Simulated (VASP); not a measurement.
Here is a VASP 6.6.1 calculation.

File INCAR:

```
PREC = Accurate
ENCUT = 500
EDIFF = 1E-6
ISMEAR = 0
SIGMA = 0.01
LREAL = F
LASPH = T
NELM = 120
ALGO = Normal
ISIF = 2
LWAVE = F
LCHARG = F
GGA = PE
NBANDS = 16
GGA_COMPAT = F
```

Contents of KPOINTS:

```
Automatic mesh
0
Gamma
  12 12 12
```

File POSCAR:

```
InP
1.0
    0.0000000000      2.9537876348      2.9537876348
    2.9537876348      0.0000000000      2.9537876348
    2.9537876348      2.9537876348      0.0000000000
In P
1 1
Direct
    0.0000000000      0.0000000000      0.0000000000
    0.2500000000      0.2500000000      0.2500000000
```

Potentials or basis: VASP PAW PBE potentials, release 64 (In_d, P).

Command:

```console
$ cat potpaw_PBE.64/In_d/POTCAR potpaw_PBE.64/P/POTCAR > POTCAR
$ mpirun -np 1 vasp_std > vasp.out
```

(1) Predict the band gap on the k mesh.

(2) Estimate the pressure.

## Answers

(1) 0.58 eV, direct.

(2) 1.6 GPa.

Caveat: spin-orbit coupling is left out, which moves the levels of the heavy elements.

Run time: the PBE single point behind this (2 atoms in its input) took 42 s (wall time) on one MPI rank of Intel Xeon Platinum 8375C (Ice Lake). The host was shared with other jobs.
